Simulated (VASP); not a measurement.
# MoS2 (P1) in VASP: further runs

The runs below take MoS2 through single point, with PBE.

Program: VASP 6.6.1. These are calculated values, not measurements. Logs are shortened: lines on timing, memory, paths and dates and some standing lists are left out, and cuts for length are marked.

## Step 1: The cell of the first run

The typed cell holds 24 atoms: a = 6.383 Å, b = 5.528 Å, c = 12.735 Å, α = 90.00°, β = 90.00°, γ = 90.00°.

## Step 2: Single point, PBE

INCAR

```
SYSTEM = MoS2
PREC = Accurate ; ENCUT = 520
EDIFF = 1E-6 ; ISMEAR = -1
SIGMA = 0.17 ; LREAL = Auto
LASPH = .True. ; NELM = 80
ALGO = Normal ; ISIF = 2
LWAVE = .False. ; LCHARG = .True.
GGA = PE ; LELF = .True.
LVHAR = .True. ; NBANDS = 122
```

KPOINTS

```
regular mesh
0
Gamma
  2 2 1
  0 0 0
```

POSCAR

```
MoS2
1.0
   -3.1914850000     -5.5278130000      0.0000000000
    4.7872270000     -2.7639070000      0.0000000000
    0.0000000000      0.0000000000     12.7354460000
Mo S
8 16
Direct
    0.4726782658      0.3274433393      0.2809560026
    0.5397267537      0.6587383131      0.8026259936
    0.2068520137      0.8444063962      0.2916819717
    0.2904241302      0.1460938149      0.8003331803
   -0.0534130407      0.3158055972      0.2940768623
    0.0166256642      0.6562798376      0.7999484274
    0.6971414382      0.8292726547      0.2814742413
    0.7819890005      0.1559788507      0.8048402859
    0.5505690672      0.3364647048      0.6804630164
    0.4494587072      0.6463952351      0.1694326214
    0.5284561829      0.3200516668      0.9221899257
    0.4543980379      0.6792459438      0.4131696683
    0.2857584336      0.8122852237      0.6843105455
    0.2127945273      0.1625639523      0.1654908670
    0.2995861856      0.7947241310      0.9287778379
    0.2268853635      0.1881467568      0.4088667173
    0.0334092526      0.2960012401      0.6916915199
   -0.0413809702      0.6676585953      0.1627661882
    0.0101650949      0.3406443329      0.9250402381
   -0.0497511997      0.6713740110      0.4008183145
    0.7794173767      0.8294152056      0.6782487241
    0.7033544907      0.1674759327      0.1633079831
    0.7887808127      0.8352188296      0.9273723119
    0.7048291006      0.1443740817      0.4211866628
```

Potentials or basis: VASP PAW PBE potentials, release 64 (Mo_sv, S).

Started as:

```bash
> cat potpaw_PBE.64/Mo_sv/POTCAR potpaw_PBE.64/S/POTCAR > POTCAR
> mpirun -np 1 vasp_std > vasp.out
```

OUTCAR:

```text
SYSTEM = MoS2
   PREC = Accurate
   ENCUT = 520
   EDIFF = 1E-6
   ISMEAR = -1
   LREAL = Auto
   LASPH = .True.
   NELM = 80
   ISIF = 2
   GGA = PE

 ion  position               nearest neighbor table
   1  0.473  0.327  0.281-  10 2.27  22 2.28  16 2.39  14 2.40  24 2.53  12 2.58   5 3.03   7 3.10
                             7 3.12   3 3.17   3 3.33   5 3.36
   2  0.540  0.659  0.803-  15 2.34   9 2.37  13 2.37  21 2.40  11 2.41  23 2.45   6 3.04   4 3.13
                             8 3.15   8 3.18   4 3.25   6 3.34
   3  0.207  0.844  0.292-  20 2.35  14 2.38  12 2.39  16 2.42  10 2.45  18 2.48   5 3.09   7 3.13
                             1 3.17   7 3.26   1 3.33   5 3.36
   4  0.290  0.146  0.800-  17 2.30  13 2.36  11 2.38   9 2.49  15 2.54  19 2.62   2 3.13   8 3.14
                             6 3.22   8 3.25   2 3.25   6 3.32
   5  0.947  0.316  0.294-  20 2.39  16 2.42  22 2.42  24 2.43  14 2.51  18 2.57   1 3.03   3 3.09
                             7 3.13   7 3.26   3 3.36   1 3.36
   6  0.017  0.656  0.800-  19 2.36  21 2.37  23 2.39  13 2.42  17 2.42  15 2.56   2 3.04   8 3.14
                             8 3.15   4 3.22   4 3.32   2 3.34
   7  0.697  0.829  0.281-  10 2.36  20 2.38  22 2.40  18 2.42  12 2.43  24 2.49   1 3.10   1 3.12
                             5 3.13   3 3.13   3 3.26   5 3.26
   8  0.782  0.156  0.805-  17 2.29  19 2.35  23 2.36  11 2.38   9 2.38  21 2.42   4 3.14   6 3.14
                             6 3.15   2 3.15   2 3.18   4 3.25
   9  0.551  0.336  0.680-   2 2.37   8 2.38   4 2.49
  10  0.449  0.646  0.169-   1 2.27   7 2.36   3 2.45
  11  0.528  0.320  0.922-   4 2.38   8 2.38   2 2.41
  12  0.454  0.679  0.413-   3 2.39   7 2.43   1 2.58
  13  0.286  0.812  0.684-   4 2.36   2 2.37   6 2.42
  14  0.213  0.163  0.165-   3 2.38   1 2.40   5 2.51
[... 8 lines left out ...]
  23  0.789  0.835  0.927-   8 2.36   6 2.39   2 2.45
  24  0.705  0.144  0.421-   5 2.43   7 2.49   1 2.53

  LATTYP: Found a simple orthorhombic cell.
 ALAT       =     5.5278136957
 B/A-ratio  =     1.1547004542
 C/A-ratio  =     2.3038848089

  Lattice vectors:

 A1 = (  -4.7872270000,   2.7639070000,   0.0000000000)
 A2 = (  -3.1914850000,  -5.5278130000,   0.0000000000)
 A3 = (   0.0000000000,   0.0000000000,  12.7354460000)

Analysis of symmetry for initial positions (statically):
=====================================================================
 Subroutine PRICEL returns:
 Original cell was already a primitive cell.

 Routine SETGRP: Setting up the symmetry group for a
 simple orthorhombic supercell.

 Subroutine GETGRP returns: Found  1 space group operations
 (whereof  1 operations were pure point group operations)
 out of a pool of  8 trial point group operations.

The static configuration has the point symmetry C_1 .

Analysis of symmetry for dynamics (positions and initial velocities):
=====================================================================
 Subroutine PRICEL returns:
 Original cell was already a primitive cell.

 Routine SETGRP: Setting up the symmetry group for a
 simple orthorhombic supercell.

 Subroutine GETGRP returns: Found  1 space group operations
 (whereof  1 operations were pure point group operations)
 out of a pool of  8 trial point group operations.

The dynamic configuration has the point symmetry C_1 .

 Subroutine INISYM returns: Found  1 space group operations
 (whereof  1 operations are pure point group operations),
 and found     1 'primitive' translations

----------------------------------------------------------------------------------------

                                     Primitive cell

  volume of cell :     449.3557

  direct lattice vectors                    reciprocal lattice vectors
    -3.191485000 -5.527813000  0.000000000    -0.078333457 -0.135677518  0.000000000
     4.787227000 -2.763907000  0.000000000     0.156666886 -0.090451688  0.000000000
     0.000000000  0.000000000 12.735446000     0.000000000  0.000000000  0.078521004

  length of vectors
     6.382968985  5.527813696 12.735446000     0.156666906  0.180903347  0.078521004

  position of ions in fractional coordinates (direct lattice)
     0.472678266  0.327443339  0.280956003
     0.539726754  0.658738313  0.802625994
     0.206852014  0.844406396  0.291681972
     0.290424130  0.146093815  0.800333180
     0.946586959  0.315805597  0.294076862
     0.016625664  0.656279838  0.799948427
[... 16 lines left out ...]
     0.788780813  0.835218830  0.927372312
     0.704829101  0.144374082  0.421186663

  ion indices of the primitive-cell ions
   primitive index   ion index
                 1           1
                 2           2
                 3           3
                 4           4
                 5           5
                 6           6
[... 16 lines left out ...]
                23          23
                24          24

----------------------------------------------------------------------------------------

 KPOINTS: regular mesh

Automatic generation of k-mesh.
 Grid dimensions read from file:
 generate k-points for:    2    2    1

 Generating k-lattice:

  Cartesian coordinates                     Fractional coordinates (reciprocal lattice)
    -0.039166729 -0.067838759  0.000000000     0.500000000  0.000000000  0.000000000
     0.078333443 -0.045225844  0.000000000     0.000000000  0.500000000  0.000000000
     0.000000000  0.000000000  0.078521004     0.000000000  0.000000000  1.000000000

  Length of vectors
     0.078333453  0.090451674  0.078521004

  Shift w.r.t. Gamma in fractional coordinates (k-lattice)
     0.000000000  0.000000000  0.000000000

 Subroutine IBZKPT returns following result:
 ===========================================

 Found      4 irreducible k-points:

 Following reciprocal coordinates:
            Coordinates               Weight
  0.000000  0.000000  0.000000      1.000000
  0.500000  0.000000  0.000000      1.000000
  0.000000  0.500000  0.000000      1.000000
  0.500000  0.500000  0.000000      1.000000
   k-points           NKPTS =      4   k-points in BZ     NKDIM =      4   number of bands    NBANDS=    122
   number of dos      NEDOS =    301   number of ions     NIONS =     24
   total plane-waves  NPLWV = 193536
   dimension x,y,z NGX =    48 NGY =   42 NGZ =   96
   dimension x,y,z NGXF=    96 NGYF=   84 NGZF=  192
   ions per type =               8  16
   NGX,Y,Z   is equivalent  to a cutoff of  12.50, 12.63, 12.53 a.u.
   NGXF,Y,Z  is equivalent  to a cutoff of  25.00, 25.26, 25.06 a.u.
 SYSTEM =  MoS2
   PREC   = accura    normal or accurate (medium, high low for compatibility)
   ISTART =      0    job   : 0-new  1-cont  2-samecut
   ICHARG =      2    charge: 1-file 2-atom 10-const
   ISPIN  =      1    spin polarized calculation?
   LNONCOLLINEAR =      F non collinear calculations
   LSORBIT =      F    spin-orbit coupling
   LASPH  =      T    aspherical Exc in radial PAW
   ENCUT  =  520.0 eV  38.22 Ry    6.18 a.u.  11.87 10.28 23.68*2*pi/ulx,y,z
   NELM   =     80;   NELMIN=  2; NELMDL= -5     # of ELM steps
   EDIFF  = 0.1E-05   stopping-criterion for ELM
   LREAL  =      T    real-space projection
   EDIFFG = 0.1E-04   stopping-criterion for IOM
   NSW    =      0    number of steps for IOM
   IBRION =     -1    ionic relax: 0-MD 1-quasi-New 2-CG
   NFREE  =      0    steps in history (QN), initial steepest desc. (CG)
   ISIF   =      2    stress and relaxation
   ISYM   =      2    0-nonsym 1-usesym 2-fastsym
   POTIM  = 0.5000    time-step for ionic-motion
   TEBEG  =    0.0;   TEEND  =   0.0 temperature during run
   PSTRESS=    0.0 pullay stress
   NELECT =     208.0000    total number of electrons
   NUPDOWN=      -1.0000    fix difference up-down
   EMIN   =  10.00;   EMAX   =-10.00  energy-range for DOS
   EFERMI =   0.00;   METHOD = LEGACY
   ISMEAR =    -1;   SIGMA  =   0.17  broadening in eV -4-tet -1-fermi 0-gaus
   EFERMI_NEDOS =   21; number of points for ismear=-14 and -15
   IALGO  =     38    algorithm
   IMIX   =      4    mixing-type and parameters
     AMIX     =   0.40;   BMIX     =  1.00
     AMIX_MAG =   1.60;   BMIX_MAG =  1.00
  volume/ion in A,a.u.               =      18.72       126.35
  Fermi-wavevector in a.u.,A,eV,Ry     =   1.266385  2.393121 21.820093  1.603732
  Thomas-Fermi vector in A             =   2.399589
   LORBIT       =      0    0 simple, 1 ext, 2 COOP (PROOUT), +10 PAW based schemes
   GGA     = PE    functional components
   LHFCALC =     F    Hartree Fock is set to
   AEXX    =    0.0000 exact exchange contribution
   IVDW    =     0    specifies the selected vdW correction
   LEPSILON=     F    determine dielectric tensor
   LRPA    =     F    only Hartree local field effects (RPA)
 non-spin polarized calculation
  energy-cutoff  :      520.00
  volume of cell :      449.36
 maximum number of plane-waves:     12152
 NGX is ok and might be reduce to    48

 number of electron     208.0000005 magnetization

 Free energy of the ion-electron system (eV)
  ---------------------------------------------------
  ext. energy  EPLUGINS =         0.00000000
  ---------------------------------------------------
  free energy    TOTEN  =      -172.26691471 eV

  energy without entropy =     -172.10879561  energy(sigma->0) =     -172.18785516

 E-fermi :   7.1373     XC(G=0): -10.4831

 val. band max:        6.9138422106   @ k =   0.0000   0.0000   0.0000
 cond. band min:       7.5016665067   @ k =   0.5000   0.5000   0.0000
 fundamental gap:      0.5878242961
 Fermi energy:         7.1372695322

 k-point     1 :       0.0000    0.0000    0.0000
  band No.  band energies     occupation
      1     -54.6521      2.00000
      2     -54.6166      2.00000
      3     -54.6158      2.00000
      4     -54.5898      2.00000
      5     -54.5854      2.00000
      6     -54.5725      2.00000
[... 108 lines left out ...]
    115       8.8293      0.00010
    116       8.9095      0.00006

 k-point     2 :       0.5000    0.0000    0.0000
  band No.  band energies     occupation
      1     -54.6491      2.00000
      2     -54.6167      2.00000
      3     -54.6084      2.00000
      4     -54.5979      2.00000
      5     -54.5876      2.00000
      6     -54.5726      2.00000
[... 108 lines left out ...]
    115       8.7088      0.00019
    116       8.8052      0.00011

 k-point     3 :       0.0000    0.5000    0.0000
  band No.  band energies     occupation
      1     -54.6479      2.00000
      2     -54.6163      2.00000
      3     -54.6074      2.00000
      4     -54.5953      2.00000
      5     -54.5852      2.00000
      6     -54.5721      2.00000
[... 108 lines left out ...]
    115       8.7684      0.00014
    116       8.8137      0.00010

 k-point     4 :       0.5000    0.5000    0.0000
  band No.  band energies     occupation
      1     -54.6468      2.00000
      2     -54.6134      2.00000
      3     -54.6038      2.00000
      4     -54.5949      2.00000
      5     -54.5881      2.00000
      6     -54.5745      2.00000
[... 108 lines left out ...]
    115       8.6644      0.00025
    116       8.7391      0.00016
 [bands above 116 left out]

------------------------ aborting loop because EDIFF is reached ----------------------------------------

  FORCE on cell =-STRESS in cart. coord.  units (eV):
  Direction    XX          YY          ZZ          XY          YZ          ZX
  --------------------------------------------------------------------------------------
  -------------------------------------------------------------------------------------
  Total        6.3109249      3.6795383     10.4434256     -0.3638649      1.3822704     -3.7314496
  in kB       22.5015949     13.1193894     37.2360211     -1.2973597      4.9284834    -13.3044790
  external PRESSURE =      24.2856685 kB  Pullay stress =       0.0000000 kB

 VOLUME and BASIS-vectors are now :
 -----------------------------------------------------------------------------
  energy-cutoff  :      520.00
  volume of cell :      449.36
      direct lattice vectors                 reciprocal lattice vectors
    -3.191485000 -5.527813000  0.000000000    -0.078333457 -0.135677518  0.000000000
     4.787227000 -2.763907000  0.000000000     0.156666886 -0.090451688  0.000000000
     0.000000000  0.000000000 12.735446000     0.000000000  0.000000000  0.078521004

 POSITION                                       TOTAL-FORCE (eV/Angst)
 -----------------------------------------------------------------------------------
      0.05900     -3.51790      3.57810         0.863911      1.193983      3.298391
      1.43100     -4.80420     10.22180        -0.363011      0.103476      0.472752
      3.38220     -3.47730      3.71470        -1.136212      0.379509     -0.968300
     -0.22750     -2.00920     10.19260         0.462318      0.184314      1.925663
     -1.50919     -6.10541      3.74520         0.414808     -1.774937     -1.462826
      3.08870     -1.90580     10.18770        -1.019168     -1.933690      0.999532
[... 16 lines left out ...]
      1.48100     -6.66870     11.81050        -0.250510      0.602193     -0.105271
     -1.55830     -4.29520      5.36400         0.365255     -0.299662     -1.561948
 -----------------------------------------------------------------------------------
    total drift:                                0.014645     -0.010854      0.007311

  FREE ENERGIE OF THE ION-ELECTRON SYSTEM (eV)
  ---------------------------------------------------
  free  energy   TOTEN  =      -172.2669147098 eV

  energy  without entropy=     -172.1087956121  energy(sigma->0) =     -172.18785516
```

It took 9.4 min on 1 thread of Intel Xeon Platinum 8488C (Sapphire Rapids), shared host; peak memory 0.5 GiB.

What came out:

* Free energy: -172.2669 eV
* Pressure: 2.4 GPa
* Largest force: 3.613 eV/Å
* Band gap on the k mesh: 0.59 eV (least direct gap 1.02 eV)

Forces in eV/Å, atoms in the order of the input:
```
Mo   0.864  1.194  3.298
Mo  -0.363  0.103  0.473
Mo  -1.136  0.380 -0.968
Mo   0.462  0.184  1.926
Mo   0.415 -1.775 -1.463
Mo  -1.019 -1.934  1.000
Mo   0.168 -0.808  1.254
Mo  -0.066  0.894  0.213
S   -0.247  1.199 -0.367
S    1.445 -0.565 -1.264
S    0.082 -0.108  0.403
S   -0.756  0.197 -0.655
S    0.223  0.273 -0.825
S    0.460  0.396  0.177
S    1.771  0.554 -0.806
S   -0.264  1.031  0.246
S    1.123 -0.899 -2.316
S   -0.432  0.220  0.817
S   -1.458 -0.781  0.244
S   -0.187  0.395  1.152
S   -0.012  0.082 -0.321
S   -1.188 -0.536 -0.550
S   -0.251  0.602 -0.105
S    0.365 -0.300 -1.562
```

Caveat: the k points lie up to 0.57 Å⁻¹ apart; the atoms stand as in a frame of molecular dynamics; forces of over 1 eV/Å act on the atoms, so gaps and moduli don't describe the material at rest. A k mesh can miss the band edges.

## Step 3: Single point, PBE

INCAR

```
SYSTEM = MoS2
  PREC = Accurate
  ENCUT = 520
  EDIFF = 1E-7
  ISMEAR = -1
  SIGMA = 0.17
  LREAL = Auto
  LASPH = .TRUE.
  NELM = 60
  ALGO = Normal
  ISIF = 2
  LWAVE = .FALSE.
  LCHARG = .FALSE.
  GGA = PE
  NBANDS = 122
```

KPOINTS

```
Automatic mesh
0
G
  2 2 1
  0 0 0
```

POSCAR

```
MoS2
1.0
   -3.1914850000     -5.5278130000      0.0000000000
    4.7872270000     -2.7639070000      0.0000000000
    0.0000000000      0.0000000000     12.7354460000
Mo S
8 16
Direct
    0.4770340177      0.3191298244      0.2923572523
    0.5415281806      0.6672921642      0.8003410324
    0.2132527137      0.8097156949      0.2894676794
    0.2931982557      0.1684770401      0.7938002328
   -0.0440535894      0.3039972055      0.2834922311
    0.0378234145      0.6620769937      0.7988726897
    0.7132602912      0.8217825310      0.2912029936
    0.8041003998      0.1626984399      0.7957554058
    0.5550642608      0.3428872837      0.6743776386
    0.4536740103      0.6457796547      0.1664880837
    0.5562601822      0.3366241098      0.9170703562
    0.4530578080      0.6412955137      0.4099738635
    0.2934915485      0.8286579840      0.6779660485
    0.2320148742      0.1394276877      0.1764602512
    0.2769449750      0.8351945152      0.9139373682
    0.1972294451      0.1418472146      0.4062833763
    0.0458217127      0.3360482611      0.6785706602
   -0.0432837785      0.6576793769      0.1633707999
    0.0434379789      0.3137164079      0.9233520365
   -0.0470420016      0.6249267389      0.4068487276
    0.8080140804      0.8445107820      0.6719042270
    0.7022651778      0.1375261254      0.1655929443
    0.7923565530      0.8371848783      0.9206038014
    0.7246157238      0.1532829367      0.4143082229
```

Potentials or basis: VASP PAW PBE potentials, release 64 (Mo_sv, S).

Started as:

```bash
> cat potpaw_PBE.64/Mo_sv/POTCAR potpaw_PBE.64/S/POTCAR > POTCAR
> mpirun -np 1 vasp_std > vasp.out
```

Run time: 9.3 min. Hardware: 1 thread of Intel Xeon Platinum 8488C (Sapphire Rapids), shared host; peak memory 0.49 GiB.

The run converged. Its results:

| Item | Value |
| --- | --- |
| Free energy | -173.3097 eV |
| Pressure | 2.6 GPa |
| Largest force | 1.756 eV/Å |
| Band gap on the k mesh | 0.92 eV (least direct gap 1.29 eV) |

Forces in eV/Å, atoms in the order of the input:
```
Mo  -0.130  1.647 -0.151
Mo   0.253 -1.062 -0.996
Mo  -0.437  1.276  0.075
Mo  -0.358 -0.747  0.911
Mo   0.445 -0.921 -0.278
Mo  -0.132  0.094 -0.122
Mo  -0.368  1.394 -0.422
Mo   0.881  0.634  0.382
S   -0.130  0.511  0.092
S   -0.344 -0.769  0.201
S   -0.082  0.838  0.164
S    0.342 -1.023  0.909
S    0.078  0.078 -0.492
S    0.826  0.259 -1.528
S   -0.457 -0.856  1.025
S   -0.279 -1.043  0.812
S   -0.032 -0.112 -1.105
S   -0.562  0.088  0.454
S    0.563 -0.788 -0.378
S    0.451 -0.897  0.395
S   -0.281  1.227  0.307
S    0.094 -0.705 -0.349
S   -0.161  0.310 -0.005
S   -0.181  0.567  0.102
```

Stress tensor (GPa, compression positive):
```
 2.47 -0.55  0.24
-0.55  0.53 -1.91
 0.24 -1.91  4.76
```

Levels at points of the mesh, in eV from the valence-band top:
| k point | band 101 | band 102 | band 103 | band 104 | band 105 | band 106 | band 107 | band 108 |
| --- | --- | --- | --- | --- | --- | --- | --- | --- |
| (0.00, 0.00, 0.00) | -1.11 | -1.07 | -0.91 | 0.00 | 1.29 | 1.31 | 1.49 | 1.55 |
| (0.50, 0.00, 0.00) | -0.91 | -0.84 | -0.74 | -0.59 | 0.97 | 1.06 | 1.13 | 1.17 |
| (0.00, 0.50, 0.00) | -1.20 | -1.16 | -1.11 | -1.03 | 1.23 | 1.34 | 1.46 | 1.51 |
| (0.50, 0.50, 0.00) | -1.40 | -1.35 | -1.27 | -1.17 | 0.92 | 1.08 | 1.20 | 1.28 |

Caveat: the k points lie up to 0.57 Å⁻¹ apart; the atoms stand as in a frame of molecular dynamics; forces of over 1 eV/Å act on the atoms, so gaps and moduli don't describe the material at rest. A k mesh can miss the band edges.
